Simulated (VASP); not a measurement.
# Te2Mo in VASP: settings compared

The runs below take Te2Mo through single point, with HSE06, PBE.

Everything below comes from runs of VASP 6.6.1. Logs are shortened: lines on timing, memory, paths and dates and some standing lists are left out, and cuts for length are marked.

**1. The cell of the first run**

The cell holds a slab with vacuum, 3 atoms: a = 3.597 Å, b = 3.597 Å, c = 31.534 Å, α = 90.00°, β = 90.00°, γ = 120.00°.

**2. Single point, HSE06 (strain +1.0%)**

Input file POSCAR:

```
Te2Mo
1.0
    3.5969747710      0.0000000000      0.0000000000
   -1.7984873855      3.1150715285      0.0000000000
    0.0000000000      0.0000000000     31.5341825584
Mo Te
1 2
Direct
    0.3333333333      0.6666666667      0.2854045759
    0.6666666667      0.3333333333      0.3417414116
    0.6666666667      0.3333333333      0.2290677403
```

Input file INCAR.step1:

```
ALGO     = Normal         # electronic algorithm
DIPOL    = 0.5 0.5 0.285
EDIFF    = 1E-5           # SCF threshold, eV
ENCUT    = 520            # plane-wave cutoff, eV
GGA      = PE             # functional
IDIPOL   = 3            
ISIF     = 2              # what is computed and relaxed
ISMEAR   = 0              # smearing method
LASPH    = True           # aspherical terms in the spheres
LDIPOL   = True         
LREAL    = False          # projectors in reciprocal space
LWAVE    = True           # write WAVECAR
NBANDS   = 20             # bands
NELM     = 100            # most SCF steps
PREC     = Accurate       # precision mode
SIGMA    = 0.01           # smearing width, eV
```

Input file INCAR.step2:

```
ALGO     = Normal         # electronic algorithm
DIPOL    = 0.5 0.5 0.285
EDIFF    = 1E-6           # SCF threshold, eV
ENCUT    = 520            # plane-wave cutoff, eV
GGA      = PE             # functional
HFSCREEN = 0.2079         # screening, 1/A
IDIPOL   = 3            
ISIF     = 2              # what is computed and relaxed
ISMEAR   = 0              # smearing method
ISTART   = 1            
LASPH    = True           # aspherical terms in the spheres
LCHARG   = True           # write CHGCAR
LDIPOL   = True         
LELF     = True           # ELF
LHFCALC  = True           # exact exchange
LREAL    = False          # projectors in reciprocal space
LVACPOTAV= True         
LVHAR    = True         
LWAVE    = False          # write WAVECAR
NBANDS   = 20             # bands
NELM     = 100            # most SCF steps
PREC     = Accurate       # precision mode
PRECFOCK = Normal       
SIGMA    = 0.01           # smearing width, eV
```

Input file KPOINTS:

```
k-points
0
Gamma
  6 6 1
```

Potentials or basis: VASP PAW PBE potentials, release 64 (Mo_sv, Te).

Command:

```sh
> cat potpaw_PBE.64/Mo_sv/POTCAR potpaw_PBE.64/Te/POTCAR > POTCAR
> cp INCAR.step1 INCAR
> mpirun -np 1 vasp_std > vasp.out
> cp INCAR.step2 INCAR
> mpirun -np 1 vasp_std > vasp.out
```

OUTCAR:

```text
EDIFF = 1E-6
   ENCUT = 520
   GGA = PE
   HFSCREEN = 0.2079
   ISIF = 2
   ISMEAR = 0
   ISTART = 1
   LASPH = True
   LHFCALC = True
   LREAL = False
   NELM = 100
   PREC = Accurate
   PRECFOCK = Normal

 ion  position               nearest neighbor table
   1  0.333  0.667  0.285-   3 2.73   3 2.73   3 2.73   2 2.73   2 2.73   2 2.73
   2  0.667  0.333  0.342-   1 2.73   1 2.73   1 2.73   3 3.55
   3  0.667  0.333  0.229-   1 2.73   1 2.73   1 2.73   2 3.55

  LATTYP: Found a hexagonal cell.
 ALAT       =     3.5969747710
 C/A-ratio  =     8.7668623124

  Lattice vectors:

 A1 = (   3.5969747710,   0.0000000000,   0.0000000000)
 A2 = (  -1.7984873855,   3.1150715285,   0.0000000000)
 A3 = (   0.0000000000,   0.0000000000,  31.5341825584)

Analysis of symmetry for initial positions (statically):
=====================================================================
 Subroutine PRICEL returns:
 Original cell was already a primitive cell.

 Routine SETGRP: Setting up the symmetry group for a
 hexagonal supercell.

 Subroutine GETGRP returns: Found 12 space group operations
 (whereof  6 operations were pure point group operations)
 out of a pool of 24 trial point group operations.

The static configuration has the point symmetry C_3v.
 The point group associated with its full space group is D_3h.

Analysis of symmetry for dynamics (positions and initial velocities):
=====================================================================
 Subroutine PRICEL returns:
 Original cell was already a primitive cell.

 Routine SETGRP: Setting up the symmetry group for a
 hexagonal supercell.

 Subroutine GETGRP returns: Found 12 space group operations
 (whereof  6 operations were pure point group operations)
 out of a pool of 24 trial point group operations.

The dynamic configuration has the point symmetry C_3v.
 The point group associated with its full space group is D_3h.

 Subroutine INISYM returns: Found 12 space group operations
 (whereof  6 operations are pure point group operations),
 and found     1 'primitive' translations

----------------------------------------------------------------------------------------

                                     Primitive cell

  volume of cell :     353.3353

  direct lattice vectors                    reciprocal lattice vectors
     3.596974771  0.000000000  0.000000000     0.278011402  0.160509958  0.000000000
    -1.798487386  3.115071529  0.000000000     0.000000000  0.321019916  0.000000000
     0.000000000  0.000000000 31.534182558     0.000000000  0.000000000  0.031711620

  length of vectors
     3.596974771  3.596974771 31.534182558     0.321019916  0.321019916  0.031711620

  position of ions in fractional coordinates (direct lattice)
     0.333333333  0.666666667  0.285404576
     0.666666667  0.333333333  0.341741412
     0.666666667  0.333333333  0.229067740

  ion indices of the primitive-cell ions
   primitive index   ion index
                 1           1
                 2           2
                 3           3

----------------------------------------------------------------------------------------

 KPOINTS: k-points

Automatic generation of k-mesh.
 Grid dimensions read from file:
 generate k-points for:    6    6    1

 Generating k-lattice:

  Cartesian coordinates                     Fractional coordinates (reciprocal lattice)
     0.046335234  0.026751660  0.000000000     0.166666667  0.000000000  0.000000000
     0.000000000  0.053503319  0.000000000     0.000000000  0.166666667  0.000000000
     0.000000000  0.000000000  0.031711620     0.000000000  0.000000000  1.000000000

  Length of vectors
     0.053503319  0.053503319  0.031711620

  Shift w.r.t. Gamma in fractional coordinates (k-lattice)
     0.000000000  0.000000000  0.000000000

 Subroutine IBZKPT returns following result:
 ===========================================

 Found      7 irreducible k-points:

 Following reciprocal coordinates:
            Coordinates               Weight
  0.000000  0.000000  0.000000      1.000000
  0.166667  0.000000  0.000000      6.000000
  0.333333  0.000000  0.000000      6.000000
  0.500000 -0.000000  0.000000      3.000000
  0.166667  0.166667  0.000000      6.000000
  0.333333  0.166667  0.000000     12.000000
  0.333333  0.333333  0.000000      2.000000
   k-points           NKPTS =      7   k-points in BZ     NKDIM =     36   number of bands    NBANDS=     20
   number of dos      NEDOS =    301   number of ions     NIONS =      3
   total plane-waves  NPLWV = 188160
   dimension x,y,z NGX =    28 NGY =   28 NGZ =  240
   dimension x,y,z NGXF=    56 NGYF=   56 NGZF=  480
   ions per type =               1   2
   NGX,Y,Z   is equivalent  to a cutoff of  12.94, 12.94, 12.65 a.u.
   NGXF,Y,Z  is equivalent  to a cutoff of  25.88, 25.88, 25.31 a.u.
 SYSTEM =  unknown system
   PREC   = accura    normal or accurate (medium, high low for compatibility)
[... 46 lines left out ...]
   LRPA    =     F    only Hartree local field effects (RPA)
 non-spin polarized calculation
 Gauss-broadening in eV      SIGMA  =   0.01
  energy-cutoff  :      520.00
  volume of cell :      353.34
 maximum number of plane-waves:      9561
 NGX is ok and might be reduce to    28
  NGX = 24; NGY = 24; NGZ =192

 number of electron      26.0000000 magnetization

 dipolmoment           0.000000      0.000000     -0.000003 electrons x Angstroem

 Free energy of the ion-electron system (eV)
  ---------------------------------------------------
  ext. energy  EPLUGINS =         0.00000000
  ---------------------------------------------------
  free energy    TOTEN  =       -21.76341923 eV

  energy without entropy =      -21.76341923  energy(sigma->0) =      -21.76341923

 E-fermi :  -2.4649     XC(G=0):  -2.1957

 val. band max:       -2.5388377605   @ k =   0.3333   0.3333   0.0000
 cond. band min:      -1.1825909530   @ k =   0.3333   0.3333   0.0000
 fundamental gap:      1.3562468075
 Fermi energy:        -2.4649466225

 k-point     1 :       0.0000    0.0000    0.0000
  band No.  band energies     occupation
      1     -67.3013      2.00000
      2     -40.0085      2.00000
      3     -39.9207      2.00000
      4     -39.9207      2.00000
      5     -16.2660      2.00000
      6     -15.1306      2.00000
[... 12 lines left out ...]
     19       2.4129      0.00000
     20       2.8427      0.00000

 k-point     2 :       0.1667    0.0000    0.0000
  band No.  band energies     occupation
      1     -67.2988      2.00000
      2     -40.0015      2.00000
      3     -39.9571      2.00000
      4     -39.9297      2.00000
      5     -15.8785      2.00000
      6     -14.8743      2.00000
[... 12 lines left out ...]
     19       2.8594      0.00000
     20       3.2800      0.00000

 k-point     3 :       0.3333    0.0000    0.0000
  band No.  band energies     occupation
      1     -67.2937      2.00000
      2     -40.0294      2.00000
      3     -39.9872      2.00000
      4     -39.9477      2.00000
      5     -14.9125      2.00000
      6     -14.2470      2.00000
[... 12 lines left out ...]
     19       3.9784      0.00000
     20       4.0016      0.00000

 k-point     4 :       0.5000   -0.0000    0.0000
  band No.  band energies     occupation
      1     -67.2911      2.00000
      2     -40.0653      2.00000
      3     -39.9799      2.00000
      4     -39.9568      2.00000
      5     -14.2476      2.00000
      6     -13.8388      2.00000
[... 12 lines left out ...]
     19       4.0581      0.00000
     20       4.6722      0.00000

 k-point     5 :       0.1667    0.1667    0.0000
  band No.  band energies     occupation
      1     -67.2949      2.00000
      2     -40.0047      2.00000
      3     -39.9908      2.00000
      4     -39.9498      2.00000
      5     -15.1927      2.00000
      6     -14.4239      2.00000
[... 12 lines left out ...]
     19       3.7069      0.00000
     20       4.1329      0.00000

 k-point     6 :       0.3333    0.1667    0.0000
  band No.  band energies     occupation
      1     -67.2911      2.00000
      2     -40.0469      2.00000
      3     -39.9800      2.00000
      4     -39.9748      2.00000
      5     -14.2903      2.00000
      6     -13.8473      2.00000
[... 12 lines left out ...]
     19       4.8672      0.00000
     20       4.8681      0.00000

 k-point     7 :       0.3333    0.3333    0.0000
  band No.  band energies     occupation
      1     -67.2899      2.00000
      2     -40.0245      2.00000
      3     -40.0191      2.00000
      4     -39.9765      2.00000
      5     -13.9460      2.00000
      6     -13.6172      2.00000
[... 12 lines left out ...]
     19       3.3995      0.00000
     20       5.5076      0.00000

------------------------ aborting loop because EDIFF is reached ----------------------------------------

 vacuum level on the upper side and lower side of the slab       (xc-potential included)        -0.099        -0.098

  FORCE on cell =-STRESS in cart. coord.  units (eV):
  Direction    XX          YY          ZZ          XY          YZ          ZX
  --------------------------------------------------------------------------------------
  -------------------------------------------------------------------------------------
  Total       -2.2792612     -2.2792612     -1.0507289      0.0000000      0.0000000      0.0000000
  in kB      -10.3351716    -10.3351716     -4.7644665      0.0000000      0.0000000      0.0000000
  external PRESSURE =      -8.4782699 kB  Pullay stress =       0.0000000 kB

 VOLUME and BASIS-vectors are now :
 -----------------------------------------------------------------------------
  energy-cutoff  :      520.00
  volume of cell :      353.34
      direct lattice vectors                 reciprocal lattice vectors
     3.596974771  0.000000000  0.000000000     0.278011402  0.160509958  0.000000000
    -1.798487386  3.115071529  0.000000000     0.000000000  0.321019916  0.000000000
     0.000000000  0.000000000 31.534182558     0.000000000  0.000000000  0.031711620

 POSITION                                       TOTAL-FORCE (eV/Angst)
 -----------------------------------------------------------------------------------
     -0.00000      2.07671      9.00000        -0.000000      0.000000     -0.000000
      1.79849      1.03836     10.77654         0.000000      0.000000     -0.297048
      1.79849      1.03836      7.22346         0.000000     -0.000000      0.297048
 -----------------------------------------------------------------------------------
    total drift:                               -0.000011      0.000006     -0.000014

  FREE ENERGIE OF THE ION-ELECTRON SYSTEM (eV)
  ---------------------------------------------------
  free  energy   TOTEN  =       -21.7634192309 eV

  energy  without entropy=      -21.7634192309  energy(sigma->0) =      -21.76341923

 vacuum level on the upper side and lower side of the slab         2.741         2.741
```

Wall time 31 min (1 thread of Intel Xeon Platinum 8488C (Sapphire Rapids), shared host); peak memory 0.68 GiB.

Results:

```
Free energy                            : -21.7634 eV
Largest force                          : 0.297 eV/Å
Band gap on the k mesh                 : 1.36 eV
Ionisation potential of the upper face : 5.28 eV
```

Forces on the atoms (eV/Å):
```
Mo   0.000  0.000  0.000
Te   0.000  0.000 -0.297
Te   0.000  0.000  0.297
```

Levels at points of the mesh, in eV from the valence-band top:
| k point | band 11 | band 12 | band 13 | band 14 | band 15 | band 16 |
| --- | --- | --- | --- | --- | --- | --- |
| (0.00, 0.00, 0.00) | -1.12 | -1.12 | -0.35 | 3.54 | 3.54 | 3.89 |
| (0.50, 0.00, 0.00) | -1.76 | -0.82 | -0.59 | 1.78 | 2.21 | 3.93 |

Caveat: the cell differs from its parent crystal (strain +1.0%); the PAW data sets were made with another functional, which shifts forces and pressure a little; spin-orbit coupling is left out, which moves the levels of the heavy elements.

**3. Single point, HSE06 (strain -2.0%)**

Input file POSCAR:

```
Te2Mo
1.0
    3.4901339362      0.0000000000      0.0000000000
   -1.7450669681      3.0225446514      0.0000000000
    0.0000000000      0.0000000000     31.5341825584
Mo Te
1 2
Direct
    0.3333333333      0.6666666667      0.2854045759
    0.6666666667      0.3333333333      0.3429632458
    0.6666666667      0.3333333333      0.2278459061
```

Input file INCAR.step1:

```
SYSTEM = Te2Mo
PREC     = Accurate       ! precision mode
ENCUT    = 520            ! plane-wave cutoff, eV
EDIFF    = 1E-5           ! SCF threshold, eV
ISMEAR   = 0              ! smearing method
SIGMA    = 0.01           ! smearing width, eV
LREAL    = .False.        ! projectors in reciprocal space
LASPH    = .True.         ! aspherical terms in the spheres
NELM     = 80             ! most SCF steps
ALGO     = Normal         ! electronic algorithm
ISIF     = 2              ! what is computed and relaxed
LWAVE    = .True.         ! write WAVECAR
LDIPOL   = .True.       
IDIPOL   = 3            
DIPOL    = 0.5 0.5 0.285
NBANDS   = 20             ! bands
GGA      = PE             ! functional
```

Input file INCAR.step2:

```
SYSTEM = Te2Mo
PREC     = Accurate       ! precision mode
ENCUT    = 520            ! plane-wave cutoff, eV
EDIFF    = 1E-7           ! SCF threshold, eV
ISMEAR   = 0              ! smearing method
SIGMA    = 0.01           ! smearing width, eV
LREAL    = .False.        ! projectors in reciprocal space
LASPH    = .True.         ! aspherical terms in the spheres
NELM     = 80             ! most SCF steps
ALGO     = Normal         ! electronic algorithm
ISIF     = 2              ! what is computed and relaxed
LWAVE    = .False.        ! write WAVECAR
LCHARG   = .True.         ! write CHGCAR
LDIPOL   = .True.       
IDIPOL   = 3            
DIPOL    = 0.5 0.5 0.285
GGA      = PE             ! functional
LHFCALC  = .True.         ! exact exchange
HFSCREEN = 0.2079         ! screening, 1/A
PRECFOCK = Normal       
LELF     = .True.         ! ELF
LVHAR    = .True.       
LVACPOTAV= .True.       
NBANDS   = 20             ! bands
ISTART   = 1
```

Input file KPOINTS:

```
regular mesh
0
Gamma
  6 6 1
  0 0 0
```

Potentials or basis: VASP PAW PBE potentials, release 64 (Mo_sv, Te).

Command:

```sh
> cat potpaw_PBE.64/Mo_sv/POTCAR potpaw_PBE.64/Te/POTCAR > POTCAR
> cp INCAR.step1 INCAR
> mpirun -np 1 vasp_std > vasp.out
> cp INCAR.step2 INCAR
> mpirun -np 1 vasp_std > vasp.out
```

Wall time 73 min (1 thread of AMD EPYC 7R13, shared host); peak memory 0.61 GiB.

It converged, with:

```yaml
Free_energy: -21.8093 eV
Largest_force: 0.317 eV/Å
Band_gap_on_the_k_mesh: 1.67 eV
Ionisation_potential_of_the_upper_face: 5.15 eV
```

Forces in eV/Å, atoms in the order of the input:
```
Mo   0.000  0.000  0.000
Te   0.000  0.000 -0.317
Te   0.000  0.000  0.317
```

Levels at points of the mesh, in eV from the valence-band top:
| k point | band 9 | band 10 | band 11 | band 12 | band 13 | band 14 | band 15 | band 16 | band 17 | band 18 |
| --- | --- | --- | --- | --- | --- | --- | --- | --- | --- | --- |
| (0.00, 0.00, 0.00) | -1.92 | -1.92 | -0.95 | -0.95 | -0.69 | 3.86 | 3.86 | 4.19 | 4.19 | 4.57 |
| (0.50, 0.00, 0.00) | -3.88 | -2.63 | -2.05 | -0.95 | -0.30 | 2.02 | 2.38 | 3.97 | 4.48 | 4.69 |

Caveat: the cell differs from its parent crystal (strain -2.0%); the PAW data sets were made with another functional, which shifts forces and pressure a little; spin-orbit coupling is left out, which moves the levels of the heavy elements.

**4. Single point, PBE (strain +4.0%)**

Input file INCAR:

```
PREC     = Accurate       # precision mode
ENCUT    = 520            # plane-wave cutoff, eV
EDIFF    = 1E-7           # SCF threshold, eV
ISMEAR   = -1             # smearing method
SIGMA    = 0.02           # smearing width, eV
LREAL    = F              # projectors in reciprocal space
LASPH    = T              # aspherical terms in the spheres
NELM     = 60             # most SCF steps
ALGO     = Normal         # electronic algorithm
ISIF     = 2              # what is computed and relaxed
LWAVE    = F              # write WAVECAR
LCHARG   = F              # write CHGCAR
LDIPOL   = T            
IDIPOL   = 3            
DIPOL    = 0.5 0.5 0.285
GGA      = PE             # functional
NBANDS   = 20             # bands
```

Input file KPOINTS:

```
regular mesh
0
Gamma
  12 12 1
```

Input file POSCAR:

```
Te2Mo
1.0
    3.7038156058      0.0000000000      0.0000000000
   -1.8519078029      3.2075984055      0.0000000000
    0.0000000000      0.0000000000     31.5341825584
Mo Te
1 2
Direct
    0.3333333333      0.6666666667      0.2854045759
    0.6666666667      0.3333333333      0.3406346220
    0.6666666667      0.3333333333      0.2301745298
```

Command:

```sh
> cat potpaw_PBE.64/Mo_sv/POTCAR potpaw_PBE.64/Te/POTCAR > POTCAR
> mpirun -np 1 vasp_std > vasp.out
```

Wall time 5.3 min (1 thread of AMD EPYC 7R13, shared host); peak memory 0.5 GiB.

The run converged. Its results:

```
Free energy            : -17.9071 eV
Largest force          : 0.214 eV/Å
Band gap on the k mesh : 0.75 eV (least direct gap 0.78 eV)
```

Forces on the atoms (eV/Å):
```
Mo   0.000  0.000  0.000
Te   0.000  0.000  0.214
Te   0.000  0.000 -0.214
```

Levels at points of the mesh, in eV from the valence-band top:
| k point | band 10 | band 11 | band 12 | band 13 | band 14 | band 15 | band 16 | band 17 |
| --- | --- | --- | --- | --- | --- | --- | --- | --- |
| (0.00, 0.00, 0.00) | -1.10 | -1.03 | -1.03 | 0.00 | 2.74 | 2.74 | 3.05 | 3.05 |
| (0.50, 0.00, 0.00) | -2.29 | -1.18 | -0.64 | -0.55 | 1.15 | 1.47 | 3.24 | 3.58 |

Caveat: the cell differs from its parent crystal (strain +4.0%); semilocal functionals underestimate gaps, and a narrow one can read as zero; spin-orbit coupling is left out, which moves the levels of the heavy elements.

**5. Overview**

| level | cell | k mesh | smearing | grid for exact exchange (PRECFOCK) | share of exact exchange | screening parameter | gap on the mesh (eV) | largest force (eV/Å) |
| --- | --- | --- | --- | --- | --- | --- | --- | --- |
| HSE06 | a = 3.597, b = 3.597, c = 31.534 Å, angles 90.0, 90.0, 120.0°, 3 atoms, strain +1.0% | 6 × 6 × 1 | gaussian 0.01 eV | Normal | 0.25 | 0.2079 1/Å | 1.36 | 0.30 |
| HSE06 | a = 3.490, b = 3.490, c = 31.534 Å, angles 90.0, 90.0, 120.0°, 3 atoms, strain -2.0% | 6 × 6 × 1 | gaussian 0.01 eV | Normal | 0.25 | 0.2079 1/Å | 1.67 | 0.32 |
| PBE | a = 3.704, b = 3.704, c = 31.534 Å, angles 90.0, 90.0, 120.0°, 3 atoms, strain +4.0% | 12 × 12 × 1 | fermi-dirac 0.02 eV | - | - | - | 0.75 | 0.21 |

Alike in all rows: task single point; potentials or basis VASP PAW PBE potentials, release 64 (Mo_sv, Te); no spin polarisation; cutoff (eV) 520.

Caveats: spin-orbit coupling is left out, which moves the levels of the heavy elements; the PAW data sets were made with another functional, which shifts forces and pressure a little (at least some runs); semilocal functionals underestimate gaps, and a narrow one can read as zero (at least some runs).

Absolute energies hang on the potentials; compare differences alone.
